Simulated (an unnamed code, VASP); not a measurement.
## Two plane-wave programs on Zr2Mo

```
Zr Mo
1.0
     4.90394    0.00000    0.00000
    -2.45197    4.24693    0.00000
     0.00000    0.00000    2.83947
Zr Mo
2 1
Cartesian
  0.0000 2.8313 1.4197
  2.4520 1.4156 1.4197
  0.0000 0.0000 0.0000
```

Alike in both runs: task relaxation of cell and atoms; functional PBE; k mesh 12 × 12 × 16; occupations gaussian, width 0.1 eV; no spin polarisation.

|  | VASP | unnamed code |
| --- | --- | --- |
| version | VASP 6.6.1 | unnamed code |
| potentials or method | VASP PAW PBE potentials, release 64 (Zr_sv, Mo_sv) | scalar-relativistic, plane waves, PAW |
| plane-wave cutoff (eV) | 600 | 420 |
| valence electrons in the cell | 38 | 38 |

```csv
,VASP,unnamed code,unnamed code less VASP
"gap on the k mesh at the Fermi level, each at its own relaxed structure (eV)",none,none,-
relaxed volume (Å³/atom),19.71,19.69,-0.015
relaxed length of the cell vector where the two differ most in proportion (Å),2.831,2.830,-0.0011
```

A gap of «none» marks a metal or a gap that the smearing closes.

How long it took:

- unnamed code: 31 s of wall time on 1 thread of an Intel Xeon 6975P-C (Granite Rapids), started by `dft run input.yaml --threads 1 --pin off --max-ram 2560MiB --backend cpu --events-out ev --progress --plain --runs-dir out`.

Each run was timed once on a shared host, so it is rough. The unnamed code's time covers its whole relaxation, of 5 steps. The unnamed code was a development build.
